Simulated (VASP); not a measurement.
# BP (Imm2) in VASP: a series of runs

The runs below take BP through single point, with PBE.

Program: VASP 6.6.1. These are calculated values, not measurements. Logs are shortened: lines on timing, memory, paths and dates and some standing lists are left out, and cuts for length are marked.

### Step 1. The cell of the first run

The structure is orthorhombic, space group Imm2 (No. 44). The conventional cell has a = 3.113 Å, b = 3.301 Å, c = 4.403 Å, α = 90.00°, β = 90.00°, γ = 90.00°. Within 2.5 Å of B (site symmetry mm2) lie 4 P at 1.91 to 1.98 Å. P (site symmetry mm2) has 4 B at 1.91 to 1.98 Å within 2.5 Å.

### Step 2. Single point, PBE

The input, INCAR:

```
SYSTEM = BP
PREC = Accurate ; ENCUT = 500
EDIFF = 1E-6 ; ISMEAR = 0
SIGMA = 0.1 ; LREAL = .False.
LASPH = .True. ; NELM = 120
ALGO = Normal ; ISIF = 2
LWAVE = .False. ; LCHARG = .False.
GGA = PE ; NBANDS = 16
GGA_COMPAT = .False.
```

The input, KPOINTS:

```
Automatic mesh
0
Gamma
  6 4 6
  0 0 0
```

The input, POSCAR:

```
BP
1.0
    3.1130547812      0.0000000000      0.0000000000
    0.0000000000      4.4025242245      0.0000000000
    0.0000000000      0.0000000000      3.3008624118
B P
2 2
Direct
    0.0000000000      0.0000000000      0.0000000000
    0.5000000000      0.5000000000      0.5000121000
    0.5000000000      0.2500000000      0.0000000000
    0.0000000000      0.7500000000      0.5000121000
```

Potentials or basis: VASP PAW PBE potentials, release 64 (B, P).

On the command line:

```
$ cat potpaw_PBE.64/B/POTCAR potpaw_PBE.64/P/POTCAR > POTCAR
$ mpirun -np 1 vasp_std > vasp.out
```

OUTCAR:

```text
SYSTEM = BP
   PREC = Accurate
   ENCUT = 500
   EDIFF = 1E-6
   ISMEAR = 0
   LREAL = .False.
   LASPH = .True.
   NELM = 120
   ISIF = 2
   GGA = PE

 ion  position               nearest neighbor table
   1  0.000  0.000  0.000-   3 1.91   3 1.91   4 1.98   4 1.98
   2  0.500  0.500  0.500-   4 1.91   4 1.91   3 1.98   3 1.98
   3  0.500  0.250  0.000-   1 1.91   1 1.91   2 1.98   2 1.98
   4  0.000  0.750  0.500-   2 1.91   2 1.91   1 1.98   1 1.98

  LATTYP: Found a simple orthorhombic cell.
 ALAT       =     3.1130547812
 B/A-ratio  =     1.0603290478
 C/A-ratio  =     1.4142135407

  Lattice vectors:

 A1 = (  -3.1130547812,   0.0000000000,   0.0000000000)
 A2 = (   0.0000000000,   0.0000000000,   3.3008624118)
 A3 = (   0.0000000000,   4.4025242245,   0.0000000000)

Analysis of symmetry for initial positions (statically):
=====================================================================
 Subroutine PRICEL returns:
 Original cell was already a primitive cell.

 Routine SETGRP: Setting up the symmetry group for a
 simple orthorhombic supercell.

 Subroutine GETGRP returns: Found  4 space group operations
 (whereof  2 operations were pure point group operations)
 out of a pool of  8 trial point group operations.

The static configuration has the point symmetry C_1h.
 The point group associated with its full space group is C_2v.

Analysis of symmetry for dynamics (positions and initial velocities):
=====================================================================
 Subroutine PRICEL returns:
 Original cell was already a primitive cell.

 Routine SETGRP: Setting up the symmetry group for a
 simple orthorhombic supercell.

 Subroutine GETGRP returns: Found  4 space group operations
 (whereof  2 operations were pure point group operations)
 out of a pool of  8 trial point group operations.

The dynamic configuration has the point symmetry C_1h.
 The point group associated with its full space group is C_2v.

 Subroutine INISYM returns: Found  4 space group operations
 (whereof  2 operations are pure point group operations),
 and found     1 'primitive' translations

----------------------------------------------------------------------------------------

                                     Primitive cell

  volume of cell :      45.2393

  direct lattice vectors                    reciprocal lattice vectors
     3.113054781  0.000000000  0.000000000     0.321227884  0.000000000  0.000000000
     0.000000000  4.402524224  0.000000000     0.000000000  0.227142419  0.000000000
     0.000000000  0.000000000  3.300862412     0.000000000  0.000000000  0.302951131

  length of vectors
     3.113054781  4.402524224  3.300862412     0.321227884  0.227142419  0.302951131

  position of ions in fractional coordinates (direct lattice)
     0.000000000  0.000000000  0.000000000
     0.500000000  0.500000000  0.500012100
     0.500000000  0.250000000  0.000000000
     0.000000000  0.750000000  0.500012100

  ion indices of the primitive-cell ions
   primitive index   ion index
                 1           1
                 2           2
                 3           3
                 4           4

----------------------------------------------------------------------------------------

 KPOINTS: Automatic mesh

Automatic generation of k-mesh.
 Grid dimensions read from file:
 generate k-points for:    6    4    6

 Generating k-lattice:

  Cartesian coordinates                     Fractional coordinates (reciprocal lattice)
     0.053537981  0.000000000  0.000000000     0.166666667  0.000000000  0.000000000
     0.000000000  0.056785605  0.000000000     0.000000000  0.250000000  0.000000000
     0.000000000  0.000000000  0.050491855     0.000000000  0.000000000  0.166666667

  Length of vectors
     0.053537981  0.056785605  0.050491855

  Shift w.r.t. Gamma in fractional coordinates (k-lattice)
     0.000000000  0.000000000  0.000000000

 Subroutine IBZKPT returns following result:
 ===========================================

 Found     48 irreducible k-points:

 Following reciprocal coordinates:
            Coordinates               Weight
  0.000000  0.000000  0.000000      1.000000
  0.166667  0.000000  0.000000      2.000000
  0.333333  0.000000  0.000000      2.000000
  0.500000  0.000000  0.000000      1.000000
  0.000000  0.250000  0.000000      2.000000
  0.166667  0.250000  0.000000      4.000000
[... 16 lines left out ...]
  0.333333  0.500000  0.166667      4.000000
  0.500000  0.500000  0.166667      2.000000
 [... further k-points ...]
   k-points           NKPTS =     48   k-points in BZ     NKDIM =     48   number of bands    NBANDS=     16
   number of dos      NEDOS =    301   number of ions     NIONS =      4
   total plane-waves  NPLWV =  18432
   dimension x,y,z NGX =    24 NGY =   32 NGZ =   24
   dimension x,y,z NGXF=    48 NGYF=   64 NGZF=   48
   ions per type =               2   2
   NGX,Y,Z   is equivalent  to a cutoff of  12.82, 12.08, 12.09 a.u.
   NGXF,Y,Z  is equivalent  to a cutoff of  25.63, 24.17, 24.17 a.u.
 SYSTEM =  BP
   PREC   = accura    normal or accurate (medium, high low for compatibility)
   ISTART =      0    job   : 0-new  1-cont  2-samecut
   ICHARG =      2    charge: 1-file 2-atom 10-const
   ISPIN  =      1    spin polarized calculation?
   LNONCOLLINEAR =      F non collinear calculations
   LSORBIT =      F    spin-orbit coupling
   LASPH  =      T    aspherical Exc in radial PAW
   ENCUT  =  500.0 eV  36.75 Ry    6.06 a.u.   5.68  8.03  6.02*2*pi/ulx,y,z
   NELM   =    120;   NELMIN=  2; NELMDL= -5     # of ELM steps
   EDIFF  = 0.1E-05   stopping-criterion for ELM
   LREAL  =      F    real-space projection
   EDIFFG = 0.1E-04   stopping-criterion for IOM
   NSW    =      0    number of steps for IOM
   IBRION =     -1    ionic relax: 0-MD 1-quasi-New 2-CG
   NFREE  =      0    steps in history (QN), initial steepest desc. (CG)
   ISIF   =      2    stress and relaxation
   ISYM   =      2    0-nonsym 1-usesym 2-fastsym
   POTIM  = 0.5000    time-step for ionic-motion
   TEBEG  =    0.0;   TEEND  =   0.0 temperature during run
   PSTRESS=    0.0 pullay stress
   NELECT =      16.0000    total number of electrons
   NUPDOWN=      -1.0000    fix difference up-down
   EMIN   =  10.00;   EMAX   =-10.00  energy-range for DOS
   EFERMI =   0.00;   METHOD = LEGACY
   ISMEAR =     0;   SIGMA  =   0.10  broadening in eV -4-tet -1-fermi 0-gaus
   EFERMI_NEDOS =   21; number of points for ismear=-14 and -15
   IALGO  =     38    algorithm
   IMIX   =      4    mixing-type and parameters
     AMIX     =   0.40;   BMIX     =  1.00
     AMIX_MAG =   1.60;   BMIX_MAG =  1.00
  volume/ion in A,a.u.               =      11.31        76.32
  Fermi-wavevector in a.u.,A,eV,Ry     =   1.157736  2.187804 18.236603  1.340352
  Thomas-Fermi vector in A             =   2.294345
   LORBIT       =      0    0 simple, 1 ext, 2 COOP (PROOUT), +10 PAW based schemes
   GGA     = PE    functional components
   LHFCALC =     F    Hartree Fock is set to
   AEXX    =    0.0000 exact exchange contribution
   IVDW    =     0    specifies the selected vdW correction
   LEPSILON=     F    determine dielectric tensor
   LRPA    =     F    only Hartree local field effects (RPA)
 non-spin polarized calculation
 Gauss-broadening in eV      SIGMA  =   0.10
  energy-cutoff  :      500.00
  volume of cell :       45.24
 maximum number of plane-waves:      1168
 NGX is ok and might be reduce to    24
   NGX = 11   NGY = 17   NGZ = 13

 number of electron      16.0000002 magnetization

 Free energy of the ion-electron system (eV)
  ---------------------------------------------------
  ext. energy  EPLUGINS =         0.00000000
  ---------------------------------------------------
  free energy    TOTEN  =       -25.68647238 eV

  energy without entropy =      -25.68647076  energy(sigma->0) =      -25.68647157

 E-fermi :   8.2174     XC(G=0): -11.0467

 val. band max:        7.9687894701   @ k =   0.0000   0.0000   0.0000
 cond. band min:       8.4659703998   @ k =   0.0000   0.0000   0.0000
 fundamental gap:      0.4971809297
 Fermi energy:         8.2173799775

 k-point     1 :       0.0000    0.0000    0.0000
  band No.  band energies     occupation
      1      -7.9390      2.00000
      2      -2.7618      2.00000
      3      -0.7222      2.00000
      4       2.9702      2.00000
      5       3.8279      2.00000
      6       7.6854      2.00000
[... 8 lines left out ...]
     15      19.6218      0.00000
     16      19.7027      0.00000

 k-point     2 :       0.1667    0.0000    0.0000
  band No.  band energies     occupation
      1      -7.5789      2.00000
      2      -2.6010      2.00000
      3      -0.5443      2.00000
      4       2.2261      2.00000
      5       3.2811      2.00000
      6       6.0682      2.00000
[... 8 lines left out ...]
     15      17.8756      0.00000
     16      19.0015      0.00000

 k-point     3 :       0.3333    0.0000    0.0000
  band No.  band energies     occupation
      1      -6.5182      2.00000
      2      -3.0398      2.00000
      3      -0.1859      2.00000
      4       1.4407      2.00000
      5       3.4522      2.00000
      6       4.1689      2.00000
[... 8 lines left out ...]
     15      16.4014      0.00000
     16      16.6911      0.00000

 k-point     4 :       0.5000    0.0000    0.0000
  band No.  band energies     occupation
      1      -4.8509      2.00000
      2      -4.8509      2.00000
      3       1.2140      2.00000
      4       1.2140      2.00000
      5       2.7029      2.00000
      6       2.7029      2.00000
[... 8 lines left out ...]
     15      16.3732      0.00000
     16      16.3732      0.00000

 k-point     5 :       0.0000    0.2500    0.0000
  band No.  band energies     occupation
      1      -7.5397      2.00000
      2      -4.4983      2.00000
      3       1.4023      2.00000
      4       3.3579      2.00000
      5       4.1877      2.00000
      6       6.2523      2.00000
[... 8 lines left out ...]
     15      18.4835      0.00000
     16      18.6921      0.00000

 k-point     6 :       0.1667    0.2500    0.0000
  band No.  band energies     occupation
      1      -7.1840      2.00000
      2      -4.2096      2.00000
      3       1.0021      2.00000
      4       3.0441      2.00000
      5       3.6548      2.00000
      6       4.4864      2.00000
[... 8 lines left out ...]
     15      17.1420      0.00000
     16      17.3277      0.00000
[... 267 lines left out ...]
 k-point    21 :       0.0000    0.5000    0.1667
  band No.  band energies     occupation
      1      -6.0822      2.00000
      2      -6.0822      2.00000
      3       2.0749      2.00000
      4       2.0749      2.00000
      5       5.3977      2.00000
      6       5.3977      2.00000
[... 8 lines left out ...]
     15      15.0190      0.00000
     16      15.0190      0.00000

 k-point    22 :       0.1667    0.5000    0.1667
  band No.  band energies     occupation
      1      -5.7449      2.00000
      2      -5.7449      2.00000
      3       2.1654      2.00000
      4       2.1654      2.00000
      5       3.3499      2.00000
      6       3.3499      2.00000
[... 8 lines left out ...]
     15      15.5093      0.00000
     16      15.5093      0.00000

 k-point    23 :       0.3333    0.5000    0.1667
  band No.  band energies     occupation
      1      -4.8061      2.00000
      2      -4.8061      2.00000
      3       0.2378      2.00000
      4       0.2378      2.00000
      5       3.4128      2.00000
      6       3.4128      2.00000
[... 8 lines left out ...]
     15      18.1108      0.00000
     16      18.1108      0.00000

 k-point    24 :       0.5000    0.5000    0.1667
  band No.  band energies     occupation
      1      -3.9576      2.00000
      2      -3.9576      2.00000
      3      -1.2154      2.00000
      4      -1.2154      2.00000
      5       4.2326      2.00000
      6       4.2326      2.00000
[... 8 lines left out ...]
     15      18.1964      0.00000
     16      18.1964      0.00000

 [... further k-points ...]

------------------------ aborting loop because EDIFF is reached ----------------------------------------

  FORCE on cell =-STRESS in cart. coord.  units (eV):
  Direction    XX          YY          ZZ          XY          YZ          ZX
  --------------------------------------------------------------------------------------
  -------------------------------------------------------------------------------------
  Total        5.0526974      3.3400644     -2.2398967      0.0000000      0.0000000      0.0000000
  in kB      178.9443259    118.2903966    -79.3272943      0.0000000      0.0000000      0.0000000
  external PRESSURE =      72.6358094 kB  Pullay stress =       0.0000000 kB

 VOLUME and BASIS-vectors are now :
 -----------------------------------------------------------------------------
  energy-cutoff  :      500.00
  volume of cell :       45.24
      direct lattice vectors                 reciprocal lattice vectors
     3.113054781  0.000000000  0.000000000     0.321227884  0.000000000  0.000000000
     0.000000000  4.402524224  0.000000000     0.000000000  0.227142419  0.000000000
     0.000000000  0.000000000  3.300862412     0.000000000  0.000000000  0.302951131

 POSITION                                       TOTAL-FORCE (eV/Angst)
 -----------------------------------------------------------------------------------
      0.00000      0.00000      0.00000         0.000000     -0.524066      0.000511
      1.55653      2.20126      1.65047         0.000000     -0.524066     -0.000511
      1.55653      1.10063      0.00000         0.000000      0.524066      0.000569
      0.00000      3.30189      1.65047         0.000000      0.524066     -0.000569
 -----------------------------------------------------------------------------------
    total drift:                               -0.000000     -0.000051      0.000000

  FREE ENERGIE OF THE ION-ELECTRON SYSTEM (eV)
  ---------------------------------------------------
  free  energy   TOTEN  =       -25.6864723827 eV

  energy  without entropy=      -25.6864707598  energy(sigma->0) =      -25.68647157
```

It took 30 s on 1 thread of Intel Xeon 8259CL, shared host; peak memory 0.16 GiB.

Results:

* Free energy: -25.6865 eV
* Pressure: 7.3 GPa
* Largest force: 0.524 eV/Å
* Band gap on the k mesh: 0.50 eV

Forces in eV/Å, atoms in the order of the input:
```
B    0.000 -0.524  0.001
B    0.000 -0.524 -0.001
P    0.000  0.524  0.001
P    0.000  0.524 -0.001
```

Stress tensor (GPa, compression positive):
```
17.89  0.00  0.00
 0.00 11.83  0.00
 0.00  0.00 -7.93
```

Caveat: the stress differs along the axes, from -8 to 18 GPa; semilocal functionals underestimate gaps, and a narrow one can read as zero.

### Step 3. Single point, PBE

This run uses another cell than the first one, of 11.13 Å³/atom.

The input, INCAR:

```
SYSTEM = BP
PREC     = Accurate       ! precision mode
ENCUT    = 500            ! plane-wave cutoff, eV
EDIFF    = 1E-6           ! SCF threshold, eV
ISMEAR   = 0              ! smearing method
SIGMA    = 0.02           ! smearing width, eV
LREAL    = .False.        ! projectors in reciprocal space
LASPH    = .True.         ! aspherical terms in the spheres
NELM     = 120            ! most SCF steps
ALGO     = Normal         ! electronic algorithm
ISIF     = 2              ! what is computed and relaxed
LWAVE    = .False.        ! write WAVECAR
LCHARG   = .True.         ! write CHGCAR
GGA      = PE             ! functional
LELF     = .True.         ! ELF
LVHAR    = .True.       
NBANDS   = 16             ! bands
GGA_COMPAT= .False.
```

The input, KPOINTS:

```
Automatic mesh
0
Gamma
  10 6 8
  0 0 0
```

The input, POSCAR:

```
BP
1.0
    3.1130547812      0.0000000000      0.0000000000
    0.0000000000      4.4025242245      0.0000000000
    0.0000000000      0.0000000000      3.2470656291
B P
2 2
Direct
    0.0000000000     -0.0022227271      0.0000060500
    0.5000000000      0.4977772729      0.5000060500
    0.5000000000      0.2522227271      0.0000060500
    0.0000000000      0.7522227271      0.5000060500
```

Potentials or basis: VASP PAW PBE potentials, release 64 (B, P).

On the command line:

```
$ cat potpaw_PBE.64/B/POTCAR potpaw_PBE.64/P/POTCAR > POTCAR
$ mpirun -np 1 vasp_std > vasp.out
```

Wall time 63 s (1 thread of Intel Xeon 8259CL, shared host); peak memory 0.19 GiB.

It converged, with:

```yaml
Free_energy: -25.7276 eV
Pressure: 9.9 GPa
Band_gap_on_the_k_mesh: 0.61 eV
```

Forces in eV/Å, atoms in the order of the input:
```
B    0.000  0.002  0.000
B    0.000  0.002  0.000
P    0.000 -0.002  0.000
P    0.000 -0.002  0.000
```

Stress tensor (GPa, compression positive):
```
16.43  0.00  0.00
 0.00 13.40  0.00
 0.00  0.00 -0.28
```

Levels at points of the mesh, in eV from the valence-band top:
| k point | band 5 | band 6 | band 7 | band 8 | band 9 | band 10 | band 11 | band 12 |
| --- | --- | --- | --- | --- | --- | --- | --- | --- |
| (0.00, 0.00, 0.00) | -4.21 | -0.41 | -0.03 | 0.00 | 0.61 | 1.60 | 3.04 | 3.19 |
| (0.50, 0.00, 0.00) | -5.42 | -5.42 | -2.52 | -2.52 | 3.29 | 3.29 | 6.24 | 6.24 |
| (0.00, 0.50, 0.00) | -3.44 | -3.44 | -2.77 | -2.77 | 1.47 | 1.47 | 4.88 | 4.88 |
| (0.50, 0.50, 0.00) | -2.30 | -2.30 | -1.93 | -1.93 | 3.49 | 3.49 | 4.23 | 4.23 |
| (0.00, 0.00, 0.50) | -5.59 | -5.59 | -2.07 | -2.07 | 3.87 | 3.87 | 6.59 | 6.59 |
| (0.50, 0.00, 0.50) | -4.38 | -4.38 | -4.33 | -4.33 | 1.17 | 1.17 | 1.57 | 1.57 |
| (0.00, 0.50, 0.50) | -1.86 | -1.86 | -1.72 | -1.72 | 4.23 | 4.23 | 4.71 | 4.71 |
| (0.50, 0.50, 0.50) | -6.10 | -6.10 | -5.92 | -5.92 | 5.39 | 5.39 | 7.00 | 7.00 |

Caveat: the stress differs along the axes, from -0 to 16 GPa; semilocal functionals underestimate gaps, and a narrow one can read as zero. A k mesh can miss the band edges.

(Part 1 of 2 ends here.)
